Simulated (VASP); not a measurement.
# KTaO3: single point with LDA

KTaO3:

```
K Ta O
1.0
     3.95198    0.00000    0.00000
     0.00000    3.95198    0.00000
     0.00000    0.00000    3.95198
K Ta O
1 1 3
Direct
  0.00000 0.00000 0.00000
  0.50000 0.50000 0.50000
  0.50000 0.50000 0.00000
  0.50000 0.00000 0.50000
  0.00000 0.50000 0.50000
```

```
Program                : VASP 6.6.1
Task                   : single point
Functional             : LDA
Potentials or basis    : VASP PAW LDA potentials, release 64 (K_sv, Ta_sv_GW, O)
Cutoff                 : 700 eV
k mesh                 : 8 × 8 × 8
Occupations            : gaussian, width 0.02 eV
Spin                   : no spin polarisation
Dipole correction      : no
Further INCAR settings : ALGO = Normal; EDIFF = 1e-06; NBANDS = 28
```

```
Pressure               : 0.8 GPa
Band gap on the k mesh : 2.11 eV (least direct gap 2.71 eV)
```

Levels at points of the mesh, in eV from the valence-band top:
```tsv
k point	band 16	band 17	band 18	band 19	band 20	band 21	band 22	band 23	band 24	band 25
(0.00, 0.00, 0.00)	-1.11	-1.11	-0.60	-0.60	-0.60	2.11	2.11	2.11	6.60	7.13
(0.50, 0.00, 0.00)	-2.33	-2.24	-1.63	-0.84	-0.84	2.29	5.14	5.14	7.17	8.80
(0.50, 0.50, 0.00)	-2.99	-1.57	-1.47	-1.47	-0.05	5.19	5.19	6.52	8.05	10.05
(0.50, 0.50, 0.50)	-4.02	-4.02	0.00	0.00	0.00	6.68	6.68	6.68	8.80	8.80
```

Run time: 2.1 min on 1 thread of Intel(R) Xeon(R) Platinum 8259CL CPU @ 2.50GHz (Skylake/Cascade Lake) (shared host), peak memory 0.24 GiB.

Caveat: spin-orbit coupling is left out, which moves the levels of the heavy elements. A k mesh can miss the band edges.
